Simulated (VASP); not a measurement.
A run of VASP 6.6.1 is set up as follows.

File POSCAR:

```
C
1.0
    0.0000000000      1.7801243542      1.7801243542
    1.7801243542      0.0000000000      1.7801243542
    1.7801243542      1.7801243542      0.0000000000
C
2
Direct
    0.0000000000      0.0000000000      0.0000000000
    0.2500000000      0.2500000000      0.2500000000
```

The input INCAR.step1:

```
SYSTEM = C
PREC = Accurate
ENCUT = 520
EDIFF = 1E-5
ISMEAR = 0
SIGMA = 0.01
LREAL = .False.
LASPH = .True.
NELM = 60
ALGO = Normal
ISIF = 2
LWAVE = .True.
LCHARG = .False.
NBANDS = 11
GGA = PE
```

The input INCAR.step2:

```
SYSTEM = C
PREC = Accurate
ENCUT = 520
EDIFF = 1E-7
ISMEAR = 0
SIGMA = 0.01
LREAL = .False.
LASPH = .True.
NELM = 60
ALGO = Normal
ISIF = 2
LWAVE = .False.
LCHARG = .False.
GGA = PE
LHFCALC = .True.
AEXX = 0.25
PRECFOCK = Normal
NBANDS = 11
ISTART = 1
```

File KPOINTS:

```
Automatic mesh
0
Gamma
  8 8 8
  0 0 0
```

Potentials or basis: VASP PAW PBE potentials, release 64 (C).

The run is started by

```bash
$ cat potpaw_PBE.64/C/POTCAR > POTCAR
$ cp INCAR.step1 INCAR
$ mpirun -np 1 vasp_std > vasp.out
$ cp INCAR.step2 INCAR
$ mpirun -np 1 vasp_std > vasp.out
```

**Question.** Estimate the band gap on the k mesh.

**Answer.** 6.06 eV (least direct gap 7.73 eV).

**Question.** Predict the pressure.

**Answer.** -5.0 GPa.

Caveat: the cell stands under tension; the PAW data sets were made with another functional, which shifts forces and pressure a little. A k mesh can miss the band edges.

Timing: the PBE0 single point behind this (2 atoms in its input) took 8.3 min (wall time) on one MPI rank of Intel Xeon Platinum 8375C (Ice Lake). The host was shared, so the time is rough.
